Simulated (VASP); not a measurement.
# CsIn2F3 (P6/mmm) in VASP: single point with PBE

Aim: the single point of CsIn2F3 with PBE.

Everything below comes from runs of VASP 6.6.1. Logs are shortened: lines on timing, memory, paths and dates and some standing lists are left out, and cuts for length are marked.

## 1. The cell of the first run

Symmetry: P6/mmm, No. 191, hexagonal system. Conventional cell: a = 6.415 Å, b = 6.415 Å, c = 3.572 Å, α = 90.00°, β = 90.00°, γ = 120.00°. Cs (site symmetry 6/mmm) has 2 Cs at 3.57 Å and 12 F at 3.67 Å and 6 In at 3.70 Å within 4.7 Å. In (site symmetry -6m2) has 6 F at 2.57 Å within 3.4 Å. Within 3.4 Å of F (site symmetry mmm) lie 4 In at 2.57 Å and 4 F at 3.21 Å.

The cell was generated, and may not be a known phase.

## 2. Single point, PBE

INCAR

```
SYSTEM = CsIn2F3
ALGO = Normal
EDIFF = 1E-6
ENCUT = 600
GGA = PE
GGA_COMPAT = .False.
ISIF = 2
ISMEAR = 0
LASPH = .True.
LCHARG = .True.
LELF = .True.
LREAL = .False.
LVHAR = .True.
LWAVE = .False.
NBANDS = 37
NELM = 120
PREC = Accurate
SIGMA = 0.1
```

KPOINTS

```
k-points
0
Gamma
  3 3 6
  0 0 0
```

POSCAR

```
CsIn2F3
1.0
    6.4151764900      0.0000000000      0.0000000000
   -3.2075882500      5.5557058100      0.0000000000
    0.0000000000      0.0000000000      3.5719129400
Cs In F
1 2 3
Direct
    0.0000000000      0.0000000000      0.0000000000
    0.3333333300      0.6666666700      0.0000000000
    0.6666666700      0.3333333300      0.0000000000
    0.5000000000      0.0000000000      0.5000000000
    0.5000000000      0.5000000000      0.5000000000
    0.0000000000      0.5000000000      0.5000000000
```

Potentials or basis: VASP PAW PBE potentials, release 64 (Cs_sv, In_d, F).

Launch:

```bash
> cat potpaw_PBE.64/Cs_sv/POTCAR potpaw_PBE.64/In_d/POTCAR potpaw_PBE.64/F/POTCAR > POTCAR
> mpirun -np 1 vasp_std > vasp.out
```

OUTCAR:

```text
SYSTEM = CsIn2F3
   EDIFF = 1E-6
   ENCUT = 600
   GGA = PE
   ISIF = 2
   ISMEAR = 0
   LASPH = .True.
   LREAL = .False.
   NELM = 120
   PREC = Accurate

 ion  position               nearest neighbor table
   1  0.000  0.000  0.000-
   2  0.333  0.667  0.000-   6 2.57   6 2.57   4 2.57   4 2.57   5 2.57   5 2.57   3 3.70   3 3.70
                             3 3.70
   3  0.667  0.333  0.000-   6 2.57   6 2.57   4 2.57   4 2.57   5 2.57   5 2.57   2 3.70   2 3.70
                             2 3.70
   4  0.500  0.000  0.500-   2 2.57   3 2.57   2 2.57   3 2.57
   5  0.500  0.500  0.500-   2 2.57   3 2.57   2 2.57   3 2.57
   6  0.000  0.500  0.500-   2 2.57   3 2.57   2 2.57   3 2.57

  LATTYP: Found a hexagonal cell.
 ALAT       =     6.4151764900
 C/A-ratio  =     0.5567910634

  Lattice vectors:

 A1 = (   6.4151764900,   0.0000000000,   0.0000000000)
 A2 = (  -3.2075882500,   5.5557058100,   0.0000000000)
 A3 = (   0.0000000000,   0.0000000000,   3.5719129400)

Analysis of symmetry for initial positions (statically):
=====================================================================
 Subroutine PRICEL returns:
 Original cell was already a primitive cell.

 Routine SETGRP: Setting up the symmetry group for a
 hexagonal supercell.

 Subroutine GETGRP returns: Found 24 space group operations
 (whereof 24 operations were pure point group operations)
 out of a pool of 24 trial point group operations.

The static configuration has the point symmetry D_6h.

Analysis of symmetry for dynamics (positions and initial velocities):
=====================================================================
 Subroutine PRICEL returns:
 Original cell was already a primitive cell.

 Routine SETGRP: Setting up the symmetry group for a
 hexagonal supercell.

 Subroutine GETGRP returns: Found 24 space group operations
 (whereof 24 operations were pure point group operations)
 out of a pool of 24 trial point group operations.

The dynamic configuration has the point symmetry D_6h.

 Subroutine INISYM returns: Found 24 space group operations
 (whereof 24 operations are pure point group operations),
 and found     1 'primitive' translations

----------------------------------------------------------------------------------------

                                     Primitive cell

  volume of cell :     127.3060

  direct lattice vectors                    reciprocal lattice vectors
     6.415176490  0.000000000  0.000000000     0.155880357  0.089997566  0.000000000
    -3.207588250  5.555705810  0.000000000     0.000000000  0.179995132  0.000000000
     0.000000000  0.000000000  3.571912940     0.000000000  0.000000000  0.279962031

  length of vectors
     6.415176490  6.415176492  3.571912940     0.179995132  0.179995132  0.279962031

  position of ions in fractional coordinates (direct lattice)
     0.000000000  0.000000000  0.000000000
     0.333333330  0.666666670  0.000000000
     0.666666670  0.333333330  0.000000000
     0.500000000  0.000000000  0.500000000
     0.500000000  0.500000000  0.500000000
     0.000000000  0.500000000  0.500000000

  ion indices of the primitive-cell ions
   primitive index   ion index
                 1           1
                 2           2
                 3           3
                 4           4
                 5           5
                 6           6

----------------------------------------------------------------------------------------

 KPOINTS: k-points

Automatic generation of k-mesh.
 Grid dimensions read from file:
 generate k-points for:    3    3    6

 Generating k-lattice:

  Cartesian coordinates                     Fractional coordinates (reciprocal lattice)
     0.051960119  0.029999189  0.000000000     0.333333333  0.000000000  0.000000000
     0.000000000  0.059998377  0.000000000     0.000000000  0.333333333  0.000000000
     0.000000000  0.000000000  0.046660338     0.000000000  0.000000000  0.166666667

  Length of vectors
     0.059998377  0.059998377  0.046660338

  Shift w.r.t. Gamma in fractional coordinates (k-lattice)
     0.000000000  0.000000000  0.000000000

 Subroutine IBZKPT returns following result:
 ===========================================

 Found     12 irreducible k-points:

 Following reciprocal coordinates:
            Coordinates               Weight
  0.000000  0.000000  0.000000      1.000000
  0.333333  0.000000  0.000000      6.000000
  0.333333  0.333333  0.000000      2.000000
  0.000000  0.000000  0.166667      2.000000
  0.333333  0.000000  0.166667     12.000000
  0.333333  0.333333  0.166667      4.000000
  0.000000  0.000000  0.333333      2.000000
  0.333333  0.000000  0.333333     12.000000
  0.333333  0.333333  0.333333      4.000000
  0.000000  0.000000  0.500000      1.000000
  0.333333  0.000000  0.500000      6.000000
  0.333333  0.333333  0.500000      2.000000
   k-points           NKPTS =     12   k-points in BZ     NKDIM =     12   number of bands    NBANDS=     37
   number of dos      NEDOS =    301   number of ions     NIONS =      6
   total plane-waves  NPLWV =  87480
   dimension x,y,z NGX =    54 NGY =   54 NGZ =   30
   dimension x,y,z NGXF=   108 NGYF=  108 NGZF=   60
   ions per type =               1   2   3
   NGX,Y,Z   is equivalent  to a cutoff of  13.99, 13.99, 13.96 a.u.
   NGXF,Y,Z  is equivalent  to a cutoff of  27.99, 27.99, 27.93 a.u.
 SYSTEM =  CsIn2F3
   PREC   = accura    normal or accurate (medium, high low for compatibility)
   ISTART =      0    job   : 0-new  1-cont  2-samecut
   ICHARG =      2    charge: 1-file 2-atom 10-const
   ISPIN  =      1    spin polarized calculation?
   LNONCOLLINEAR =      F non collinear calculations
   LSORBIT =      F    spin-orbit coupling
   LASPH  =      T    aspherical Exc in radial PAW
   ENCUT  =  600.0 eV  44.10 Ry    6.64 a.u.  12.81 12.81  7.13*2*pi/ulx,y,z
   NELM   =    120;   NELMIN=  2; NELMDL= -5     # of ELM steps
   EDIFF  = 0.1E-05   stopping-criterion for ELM
   LREAL  =      F    real-space projection
   EDIFFG = 0.1E-04   stopping-criterion for IOM
   NSW    =      0    number of steps for IOM
   IBRION =     -1    ionic relax: 0-MD 1-quasi-New 2-CG
   NFREE  =      0    steps in history (QN), initial steepest desc. (CG)
   ISIF   =      2    stress and relaxation
   ISYM   =      2    0-nonsym 1-usesym 2-fastsym
   POTIM  = 0.5000    time-step for ionic-motion
   TEBEG  =    0.0;   TEEND  =   0.0 temperature during run
   PSTRESS=    0.0 pullay stress
   NELECT =      56.0000    total number of electrons
   NUPDOWN=      -1.0000    fix difference up-down
   EMIN   =  10.00;   EMAX   =-10.00  energy-range for DOS
   EFERMI =   0.00;   METHOD = LEGACY
   ISMEAR =     0;   SIGMA  =   0.10  broadening in eV -4-tet -1-fermi 0-gaus
   EFERMI_NEDOS =   21; number of points for ismear=-14 and -15
   IALGO  =     38    algorithm
   IMIX   =      4    mixing-type and parameters
     AMIX     =   0.40;   BMIX     =  1.00
     AMIX_MAG =   1.60;   BMIX_MAG =  1.00
  volume/ion in A,a.u.               =      21.22       143.18
  Fermi-wavevector in a.u.,A,eV,Ry     =   1.245053  2.352810 21.091175  1.550158
  Thomas-Fermi vector in A             =   2.379293
   LORBIT       =      0    0 simple, 1 ext, 2 COOP (PROOUT), +10 PAW based schemes
   GGA     = PE    functional components
   LHFCALC =     F    Hartree Fock is set to
   AEXX    =    0.0000 exact exchange contribution
   IVDW    =     0    specifies the selected vdW correction
   LEPSILON=     F    determine dielectric tensor
   LRPA    =     F    only Hartree local field effects (RPA)
 non-spin polarized calculation
 Gauss-broadening in eV      SIGMA  =   0.10
  energy-cutoff  :      600.00
  volume of cell :      127.31
 maximum number of plane-waves:      4266
 NGX is ok and might be reduce to    54

 number of electron      55.9999997 magnetization

 Free energy of the ion-electron system (eV)
  ---------------------------------------------------
  ext. energy  EPLUGINS =         0.00000000
  ---------------------------------------------------
  free energy    TOTEN  =       -21.65938538 eV

  energy without entropy =      -21.65898882  energy(sigma->0) =      -21.65918710

 E-fermi :   4.8953     XC(G=0):  -9.2751

 val. band max:        4.7642114039   @ k =   0.0000   0.0000   0.0000
 cond. band min:       5.0470072088   @ k =   0.0000   0.0000   0.0000
 fundamental gap:      0.2827958049
 Fermi energy:         4.8952822400

 k-point     1 :       0.0000    0.0000    0.0000
  band No.  band energies     occupation
      1     -19.0731      2.00000
      2     -18.7221      2.00000
      3     -18.6111      2.00000
      4     -18.6111      2.00000
      5      -9.6157      2.00000
      6      -9.6113      2.00000
[... 29 lines left out ...]
     36      11.2986      0.00000
     37      11.7763      0.00000

 k-point     2 :       0.3333    0.0000    0.0000
  band No.  band energies     occupation
      1     -19.0424      2.00000
      2     -18.7255      2.00000
      3     -18.6424      2.00000
      4     -18.6114      2.00000
      5      -9.6549      2.00000
      6      -9.6344      2.00000
[... 29 lines left out ...]
     36      11.3522      0.00000
     37      12.2339      0.00000

 k-point     3 :       0.3333    0.3333    0.0000
  band No.  band energies     occupation
      1     -19.0258      2.00000
      2     -18.6984      2.00000
      3     -18.6984      2.00000
      4     -18.6013      2.00000
      5      -9.6476      2.00000
      6      -9.6476      2.00000
[... 29 lines left out ...]
     36      11.0575      0.00000
     37      11.1850      0.00000
[... 281 lines left out ...]
 k-point    11 :       0.3333    0.0000    0.5000
  band No.  band energies     occupation
      1     -18.7312      2.00000
      2     -18.6816      2.00000
      3     -18.6147      2.00000
      4     -18.5901      2.00000
      5      -9.6615      2.00000
      6      -9.6475      2.00000
[... 29 lines left out ...]
     36       9.4985      0.00000
     37      11.5008      0.00000

 k-point    12 :       0.3333    0.3333    0.5000
  band No.  band energies     occupation
      1     -18.7309      2.00000
      2     -18.6481      2.00000
      3     -18.6481      2.00000
      4     -18.5904      2.00000
      5      -9.6721      2.00000
      6      -9.6181      2.00000
[... 29 lines left out ...]
     36      10.1326      0.00000
     37      10.9096      0.00000

------------------------ aborting loop because EDIFF is reached ----------------------------------------

  FORCE on cell =-STRESS in cart. coord.  units (eV):
  Direction    XX          YY          ZZ          XY          YZ          ZX
  --------------------------------------------------------------------------------------
  -------------------------------------------------------------------------------------
  Total        3.4773836      3.4773836      5.8938318     -0.0000000      0.0000000      0.0000000
  in kB       43.7637435     43.7637435     74.1753498     -0.0000000      0.0000000      0.0000000
  external PRESSURE =      53.9009456 kB  Pullay stress =       0.0000000 kB

 VOLUME and BASIS-vectors are now :
 -----------------------------------------------------------------------------
  energy-cutoff  :      600.00
  volume of cell :      127.31
      direct lattice vectors                 reciprocal lattice vectors
     6.415176490  0.000000000  0.000000000     0.155880357  0.089997566  0.000000000
    -3.207588250  5.555705810  0.000000000     0.000000000  0.179995132  0.000000000
     0.000000000  0.000000000  3.571912940     0.000000000  0.000000000  0.279962031

 POSITION                                       TOTAL-FORCE (eV/Angst)
 -----------------------------------------------------------------------------------
      0.00000      0.00000      0.00000         0.000000      0.000000      0.000000
     -0.00000      3.70380      0.00000         0.000000     -0.000000     -0.000000
      3.20759      1.85190      0.00000        -0.000000      0.000000      0.000000
      3.20759      0.00000      1.78596         0.000000      0.000000      0.000000
      1.60379      2.77785      1.78596         0.000000      0.000000      0.000000
     -1.60379      2.77785      1.78596         0.000000      0.000000      0.000000
 -----------------------------------------------------------------------------------
    total drift:                                0.000000      0.000000      0.000000

  FREE ENERGIE OF THE ION-ELECTRON SYSTEM (eV)
  ---------------------------------------------------
  free  energy   TOTEN  =       -21.6593853803 eV

  energy  without entropy=      -21.6589888243  energy(sigma->0) =      -21.65918710
```

Wall time 2.7 min (1 thread of Intel Xeon (Emerald Rapids), shared host); peak memory 0.31 GiB.

What came out:

```yaml
Free_energy: -21.6594 eV
Pressure: 5.4 GPa
Band_gap_on_the_k_mesh: 0.28 eV
```

Levels at points of the mesh, in eV from the valence-band top:
| k point | band 26 | band 27 | band 28 | band 29 | band 30 | band 31 |
| --- | --- | --- | --- | --- | --- | --- |
| (0.00, 0.00, 0.00) | -4.56 | -4.55 | 0.00 | 0.28 | 0.28 | 1.59 |
| (0.00, 0.00, 0.50) | -4.47 | -2.06 | -0.60 | 1.77 | 2.42 | 2.42 |

Caveat: the cell stands under pressure; spin-orbit coupling is left out, which moves the levels of the heavy elements. A k mesh can miss the band edges.
